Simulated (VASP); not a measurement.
# H13C7 in VASP: further runs, part 2 of 2

VASP 6.6.1. Earlier steps stand in the parts before.

## (4) Single point, PBE+D3(BJ)

File INCAR:

```
PREC = Accurate
ENCUT = 520
EDIFF = 1E-6
ISMEAR = -1
SIGMA = 0.05
LREAL = Auto
LASPH = T
NELM = 120
ALGO = Normal
ISIF = 2
LWAVE = F
LCHARG = F
GGA = PE
IVDW = 12
NBANDS = 67
GGA_COMPAT = F
```

File KPOINTS:

```
regular mesh
0
Gamma
  1 1 1
```

File POSCAR:

```
H13C7
1.0
    8.2523720000      0.0000000000      0.0000000000
    0.0000000000      8.2523720000      0.0000000000
    0.0000000000      0.0000000000      8.2523720000
C H
14 26
Direct
    0.6163803571      0.3000470653      0.5931870255
    0.6362655489      0.4330270133      0.5326347382
    0.2360169900      0.4658902919      0.1537497340
    0.2324907311      0.3761827509      0.2884625172
    0.4667506506      0.5639590653      0.8602981058
    0.3787274737      0.6456931413      0.7517717330
    0.9007591999      1.0035417696      0.8336875749
    0.8200066599      0.8659570848      0.8089795273
    0.4799105033      0.9427107746      0.2921947775
    0.5312775527      0.8590742153      0.1703146683
    0.7830233538      0.3321953979      0.1703025506
    0.7508023148      0.2779200938      0.0209636696
    1.0493225463      0.7511537289      0.4049502373
    1.0037356532      0.7882218591      0.2616581027
    0.6398402786      0.5463883596      0.4664961783
    0.6353203661      0.1989488598      0.6748483951
    0.3303050323      0.5491512016      0.1284115646
    0.1616626105      0.4289191035      0.0525667045
    0.3024827286      0.4067436611      0.3940927530
    0.1399597594      0.2814463526      0.3126010316
    0.5277270584      0.6227906352      0.9671279967
    0.4949122507      0.4359837390      0.8590984507
    0.3679911667      0.7727717558      0.7864405531
    0.3233858096      0.6130843350      0.6405552246
    0.9636017378      1.0314731328      0.9540772035
    0.9007349644      1.1010046566      0.7445010962
    0.8240903343      0.7667371272      0.8983356543
    0.7624595692      0.8504221574      0.6908801494
    0.5634258853      0.9866860098      0.3760979268
    0.3488209208      0.9795365502      0.3249974674
    0.6594346450      0.8371774806      0.1634802697
    0.4500039504      0.8151353332      0.0736636691
    0.8657268480      0.4364078595      0.1714294993
    0.7334012572      0.2740666562      0.2780533888
    0.7882218591      0.3493662186     -0.0845211534
    0.6723400254      0.1771369492     -0.0040109680
    1.0218637744      0.8227937374      0.5137432001
    1.1237496322      0.6449660776      0.4274286229
    0.9244008874      0.8887262959      0.2254745666
    1.0328303184      0.7076874382      0.1580999984
```

The run is started by

```console
$ cat potpaw_PBE.64/C/POTCAR potpaw_PBE.64/H/POTCAR > POTCAR
$ mpirun -np 1 vasp_gam > vasp.out
```

Wall time 75 s (1 thread of Intel Xeon 8481C, shared host); peak memory 0.54 GiB.

Results (log left out):

```
Free energy                : -215.2326 eV
Pressure                   : 0.6 GPa
Largest force              : 4.249 eV/Å
Band gap on the k mesh     : 4.81 eV
Dispersion energy per atom : -0.038 eV
```

Forces in eV/Å, atoms in the order of the input:
```
C    0.805  0.312  0.437
C   -0.301 -0.199 -0.324
C   -0.212 -1.736  0.248
C   -1.090  0.072  0.289
C    0.553 -0.143  0.471
C    0.936  1.165  1.850
C    0.576  0.383  1.565
C    0.520 -0.045 -0.084
C   -3.391  1.459  1.716
C   -0.270 -1.052 -2.033
C    0.305 -0.035 -0.976
C   -0.295  0.800  0.105
C    0.987 -0.329  3.574
C   -1.399  0.319 -3.999
H    0.012 -0.354  0.236
H   -0.394  0.077 -0.435
H    0.528  0.991  0.044
H   -0.322  0.135 -0.387
H    0.668  0.005  0.315
H    0.358  0.337 -0.399
H   -0.709 -0.190 -0.920
H   -0.130 -0.318 -0.373
H   -0.267  0.362 -0.445
H   -0.389 -0.808 -0.687
H   -0.552 -0.334 -1.383
H    0.120  0.019 -0.034
H   -0.277  0.221 -0.396
H   -0.235 -0.417  0.172
H    1.272  0.651  1.397
H    1.474 -0.646 -0.832
H    0.533 -0.299 -0.416
H    0.359  0.074  0.331
H   -0.257 -0.081  0.782
H    0.268  0.186  0.084
H    0.232 -0.239  0.014
H   -0.345 -0.502  0.026
H   -0.063 -0.012 -0.218
H    0.070 -0.191 -0.042
H    0.228  0.112  0.398
H    0.092  0.249  0.330
```

Stress tensor (GPa, compression positive):
```
 0.05 -0.08  0.02
-0.08  0.59  1.13
 0.02  1.13  1.30
```

Levels at points of the mesh, in eV from the valence-band top:
```
           k point  band 39  band 40  band 41  band 42  band 43  band 44
(0.00, 0.00, 0.00)    -0.27    -0.17     0.00     4.81     4.94     5.26
```

Caveat: the k points lie up to 0.76 Å⁻¹ apart.

## (5) Single point, PBE+D3(BJ)

This run uses another cell than the first one, of 4.39 Å³/atom.

File INCAR:

```
  PREC = Accurate
  ENCUT = 520
  EDIFF = 1E-6
  ISMEAR = -1
  SIGMA = 0.05
  LREAL = Auto
  LASPH = True
  NELM = 120
  ALGO = Normal
  ISIF = 2
  LWAVE = False
  LCHARG = True
  GGA = PE
  IVDW = 12
  LELF = True
  LVHAR = True
  NBANDS = 67
  GGA_COMPAT = False
```

File KPOINTS:

```
Automatic mesh
0
Gamma
  1 1 1
```

File POSCAR:

```
H13C7
1.0
    5.6419130000     -0.2494180000     -0.0225800000
   -0.2494180000      5.3411920000      0.0774790000
   -0.0225800000      0.0774790000      5.8345490000
C H
14 26
Direct
    0.6282549093      0.2572648887      0.5665653626
    0.6801958004      0.4816367424      0.5348386119
    0.1937669766      0.3642546555      0.1623010059
    0.2091963492      0.2364367862      0.3629766016
    0.4029456236      0.5127653626      0.8676368927
    0.3359022093      0.7047407316      0.7553595085
    1.0148911160      1.0544678289      0.7849479246
    0.8825442679      0.8373016002      0.7838745649
    0.5658420150      0.8989177893      0.3864102369
    0.5332859996      0.8950719225      0.1685635549
    0.7826655545      0.3320379044      0.1733718619
    0.7724817907      0.2692894635     -0.0394412044
    1.0475127730      0.7788366359      0.4304718933
    0.9994396365      0.8543962386      0.2192062456
    0.6812354887      0.6321888684      0.4203754114
    0.5995631858      0.1420621946      0.7196839550
    0.2211767387      0.5662429314      0.1917067171
    0.1104094747      0.3278953587     -0.0027614745
    0.1979326653      0.3400419686      0.5051501338
    0.2361870067      0.0478431859      0.3726125636
    0.5289127819      0.4944888336      0.9984714072
    0.3705342884      0.3214427680      0.7993182678
    0.4411237014      0.8727668167      0.7306373591
    0.1849825083      0.6346458772      0.6759571609
    1.1879903469      1.0735753396      0.8755167329
    0.9957455003      1.2012966627      0.6414735174
    0.9436408621      0.6830165285      0.8717019898
    0.7250723827      0.7989583011      0.6873658348
    0.7536327572      0.9204118900      0.4500955318
    0.4275178684      0.9280161241      0.4984363988
    0.6657288291      0.8395232544      0.0527867252
    0.3521652372      0.9308568999      0.0935856446
    0.9047904155      0.4451555106      0.2621350791
    0.6908731544      0.2056053007      0.2818675141
    0.8046315039      0.4030449227     -0.1800582938
    0.6187598080      0.1379229589     -0.0625094650
    1.1691987558      0.9087957380      0.5158390002
    1.0137271085      0.5948361482      0.5047524064
    0.9848788932      1.0504556401      0.1505086876
    0.9300875182      0.7093481592      0.0995864102
```

Potentials or basis: VASP PAW PBE potentials, release 64 (C, H).

The run is started by

```console
$ cat potpaw_PBE.64/C/POTCAR potpaw_PBE.64/H/POTCAR > POTCAR
$ mpirun -np 1 vasp_gam > vasp.out
```

OUTCAR:

```text
PREC = Accurate
   ENCUT = 520
   EDIFF = 1E-6
   ISMEAR = -1
   LREAL = Auto
   LASPH = True
   NELM = 120
   ISIF = 2
   GGA = PE
   IVDW = 12
 IVDW          = 12

 ion  position               nearest neighbor table
   1  0.628  0.257  0.567-  16 1.08   2 1.22
   2  0.680  0.482  0.535-  15 1.03   1 1.22
   3  0.194  0.364  0.162-  18 1.08  17 1.10   4 1.35
   4  0.209  0.236  0.363-  19 1.02  20 1.03   3 1.35
   5  0.403  0.513  0.868-  21 1.05  22 1.11   6 1.29
   6  0.336  0.705  0.755-  24 1.01  23 1.04   5 1.29
   7  0.015  0.054  0.785-  25 1.11  26 1.14   8 1.32
   8  0.883  0.837  0.784-  27 1.04  28 1.06   7 1.32
   9  0.566  0.899  0.386-  30 1.05  29 1.12  10 1.28
  10  0.533  0.895  0.169-  31 1.08  32 1.14   9 1.28
  11  0.783  0.332  0.173-  34 1.02  33 1.02  12 1.29
  12  0.772  0.269  0.961-  36 1.08  35 1.08  11 1.29
  13  0.048  0.779  0.430-  37 1.06  38 1.07  14 1.32
  14  0.999  0.854  0.219-  40 1.10  39 1.12  13 1.32
  15  0.681  0.632  0.420-   2 1.03
  16  0.600  0.142  0.720-   1 1.08
  17  0.221  0.566  0.192-   3 1.10
  18  0.110  0.328  0.997-   3 1.08
  19  0.198  0.340  0.505-   4 1.02
[... 19 lines left out ...]
  39  0.985  0.050  0.151-  14 1.12
  40  0.930  0.709  0.100-  14 1.10

  LATTYP: Found a triclinic cell.
 ALAT       =     5.3475736849
 B/A-ratio  =     1.0560805563
 C/A-ratio  =     1.0911690881
 COS(alpha) =     0.0084501634
 COS(beta)  =     0.0279299592
 COS(gamma) =     0.0907652472

  Lattice vectors:

 A1 = (  -0.2494180000,   5.3411920000,   0.0774790000)
 A2 = (  -5.6419130000,   0.2494180000,   0.0225800000)
 A3 = (  -0.0225800000,   0.0774790000,   5.8345490000)

Analysis of symmetry for initial positions (statically):
=====================================================================
 Subroutine PRICEL returns:
 Original cell was already a primitive cell.
[... 194 lines left out ...]
     AMIX_MAG =   1.60;   BMIX_MAG =  1.00
  volume/ion in A,a.u.               =       4.39        29.60
  Fermi-wavevector in a.u.,A,eV,Ry     =   1.270528  2.400949 21.963076  1.614241
  Thomas-Fermi vector in A             =   2.403510
   LORBIT       =      0    0 simple, 1 ext, 2 COOP (PROOUT), +10 PAW based schemes
   GGA     = PE    functional components
   LHFCALC =     F    Hartree Fock is set to
   AEXX    =    0.0000 exact exchange contribution
   IVDW    =    12    specifies the selected vdW correction
   LEPSILON=     F    determine dielectric tensor
   LRPA    =     F    only Hartree local field effects (RPA)
 non-spin polarized calculation
  energy-cutoff  :      520.00
  volume of cell :      175.42
 maximum number of plane-waves:      2358
 NGX is ok and might be reduce to    42

 number of electron      81.9999999 magnetization

 Free energy of the ion-electron system (eV)
  ---------------------------------------------------
  ext. energy  EPLUGINS =         0.00000000
  ---------------------------------------------------
  free energy    TOTEN  =      -187.87114842 eV

  energy without entropy =     -187.87114841  energy(sigma->0) =     -187.87114841

 E-fermi :   5.1910     XC(G=0): -11.0462

 val. band max:        4.2027532102   @ k =   0.0000   0.0000   0.0000
 cond. band min:       6.1793229975   @ k =   0.0000   0.0000   0.0000
 fundamental gap:      1.9765697873
 Fermi energy:         5.1909985642

 k-point     1 :       0.0000    0.0000    0.0000
  band No.  band energies     occupation
      1     -14.1256      2.00000
      2     -11.7523      2.00000
      3     -11.5141      2.00000
      4     -11.3448      2.00000
      5     -11.0304      2.00000
      6     -10.4757      2.00000
[... 45 lines left out ...]
     52      10.9959      0.00000
     53      11.5887      0.00000
 [bands above 53 left out]

------------------------ aborting loop because EDIFF is reached ----------------------------------------

 Edisp (eV)   -4.94141

 E8    (eV) :    -1.1879

  FORCE on cell =-STRESS in cart. coord.  units (eV):
  Direction    XX          YY          ZZ          XY          YZ          ZX
  --------------------------------------------------------------------------------------
  -------------------------------------------------------------------------------------
  Total      58.50755    55.50434    75.03886     1.69340     0.58673     1.62892
  in kB     534.36316   506.93412   685.34756    15.46626     5.35879    14.87735
  external pressure =      575.55 kB  Pullay stress =        0.00 kB

 VOLUME and BASIS-vectors are now :
 -----------------------------------------------------------------------------
  energy-cutoff  :      520.00
  volume of cell :      175.42
      direct lattice vectors                 reciprocal lattice vectors
     5.641913000 -0.249418000 -0.022580000     0.177613449  0.008285652  0.000577345
    -0.249418000  5.341192000  0.077479000     0.008285652  0.187646722 -0.002459760
    -0.022580000  0.077479000  5.834549000     0.000577345 -0.002459760  0.171427752

 POSITION                                       TOTAL-FORCE (eV/Angst)
 -----------------------------------------------------------------------------------
      3.46760      1.26130      3.31140        -0.552515     -0.190222      0.755248
      3.70540      2.44430      3.14250        -0.502859     -2.062844      0.074700
      0.99870      1.90980      0.97080         1.126449      1.691377      2.046800
      1.11310      1.23880      2.13140         1.588407      1.622384     -3.429200
      2.12590      2.70550      5.09290         1.551674     -1.863141     -0.149655
      1.70230      3.73890      4.45420         0.303645     -1.589069      1.833706
[... 32 lines left out ...]
      5.54062      0.03551      0.85982         0.625360     -2.026987      0.859178
      5.06830      3.56450      0.61500         0.225640      0.959522      1.263809
 -----------------------------------------------------------------------------------
    total drift:                               -0.004303      0.021361      0.006117

  FREE ENERGIE OF THE ION-ELECTRON SYSTEM (eV)
  ---------------------------------------------------
  free  energy   TOTEN  =      -192.8125543299 eV

  energy  without entropy=     -192.8125543191  energy(sigma->0) =     -192.81255432
```

OSZICAR:

```text
N       E                     dE             d eps       ncg     rms          rms(c)
DAV:   1     0.437284174557E+03    0.43728E+03   -0.46228E+04   134   0.120E+03
DAV:   2    -0.164802792914E+03   -0.60209E+03   -0.55609E+03   169   0.277E+02
DAV:   3    -0.206871763253E+03   -0.42069E+02   -0.41374E+02   172   0.691E+01
DAV:   4    -0.207523248195E+03   -0.65148E+00   -0.64977E+00   172   0.947E+00
DAV:   5    -0.207531293225E+03   -0.80450E-02   -0.80408E-02   156   0.111E+00    0.260E+01
DAV:   6    -0.190926969840E+03    0.16604E+02   -0.19358E+01   148   0.162E+01    0.139E+01
DAV:   7    -0.187989693879E+03    0.29373E+01   -0.11151E+01   164   0.120E+01    0.581E+00
DAV:   8    -0.187874044519E+03    0.11565E+00   -0.10375E+00   156   0.368E+00    0.113E+00
DAV:   9    -0.187869395071E+03    0.46494E-02   -0.89799E-02   164   0.121E+00    0.301E-01
DAV:  10    -0.187870465137E+03   -0.10701E-02   -0.97915E-03   164   0.363E-01    0.190E-01
DAV:  11    -0.187870984528E+03   -0.51939E-03   -0.11514E-03   156   0.136E-01    0.613E-02
DAV:  12    -0.187871122968E+03   -0.13844E-03   -0.20332E-04   164   0.619E-02    0.246E-02
DAV:  13    -0.187871144161E+03   -0.21192E-04   -0.26422E-05   156   0.202E-02    0.123E-02
DAV:  14    -0.187871148285E+03   -0.41241E-05   -0.48383E-06   156   0.977E-03    0.432E-03
DAV:  15    -0.187871148420E+03   -0.13466E-06   -0.10551E-06   108   0.410E-03
   1 F= -.19281255E+03 E0= -.19281255E+03  d E =-.108207E-07
```

Wall time 30 s (1 thread of Intel Xeon 8481C, shared host); peak memory 0.3 GiB.

Results:

- Free energy: -192.8126 eV
- Pressure: 57.6 GPa
- Largest force: 4.113 eV/Å
- Band gap on the k mesh: 1.98 eV
- Dispersion energy per atom: -0.124 eV

Forces in eV/Å, atoms in the order of the input:
```
C   -0.553 -0.190  0.755
C   -0.503 -2.063  0.075
C    1.126  1.691  2.047
C    1.588  1.622 -3.429
C    1.552 -1.863 -0.150
C    0.304 -1.589  1.834
C    0.194  1.029 -1.266
C   -0.066  0.173  0.237
C    0.413  1.729  0.571
C   -2.496 -0.962 -2.359
C   -0.169 -0.130 -0.450
C   -0.600  1.613  0.012
C   -0.138  0.541 -2.915
C   -0.307 -1.436 -0.735
H    0.112  0.225 -0.538
H   -0.023 -0.191 -1.637
H   -0.113 -0.474 -0.289
H    1.005 -0.470  0.924
H    0.834  1.662  1.910
H    0.627  1.281 -0.730
H    0.929  0.713  0.505
H   -0.861  0.958  0.409
H   -0.236  1.264  1.014
H   -0.879  0.364 -1.356
H   -1.050 -0.263 -0.452
H   -0.079 -1.203  1.576
H    0.345 -0.679  0.236
H   -0.067  0.066  0.245
H   -1.216 -0.167 -0.360
H    0.298 -0.156 -0.162
H   -0.373  0.077  0.019
H    1.357 -0.630  0.433
H    0.309  1.393  0.260
H   -0.687 -0.525  0.622
H    0.181 -0.024 -0.042
H    0.017 -0.466  0.344
H   -1.317 -1.313  1.193
H   -0.311 -0.541 -0.473
H    0.625 -2.027  0.859
H    0.226  0.960  1.264
```

Caveat: the k points lie up to 1.18 Å⁻¹ apart, too coarse for converged energies, forces and pressures; the atoms stand as in a frame of molecular dynamics.

## (6) The runs side by side

| cell | gap on the mesh (eV) | pressure (GPa) | largest force (eV/Å) |
| --- | --- | --- | --- |
| a = 8.252 Å, 40 atoms, atomic positions A | 4.79 | 0.2 | 3.25 |
| a = 6.452, b = 5.598, c = 7.741 Å, angles 84.9, 92.8, 101.0°, 40 atoms, atomic positions B | 3.57 | 5.9 | 2.63 |
| a = 8.252 Å, 40 atoms, atomic positions C | 4.81 | 0.6 | 4.25 |
| a = 5.647, b = 5.348, c = 5.835 Å, angles 88.4, 90.5, 95.2°, 40 atoms, atomic positions D | 1.98 | 57.6 | 4.11 |

Alike in all rows: task single point; level PBE+D3(BJ); potentials or basis VASP PAW PBE potentials, release 64 (C, H); no spin polarisation; k mesh 1 × 1 × 1; cutoff (eV) 520; smearing fermi-dirac 0.05 eV.

Caveats: all runs use coarse meshes; the atoms stand as in a frame of molecular dynamics (at least some runs).

Absolute energies hang on the potentials; compare differences alone.
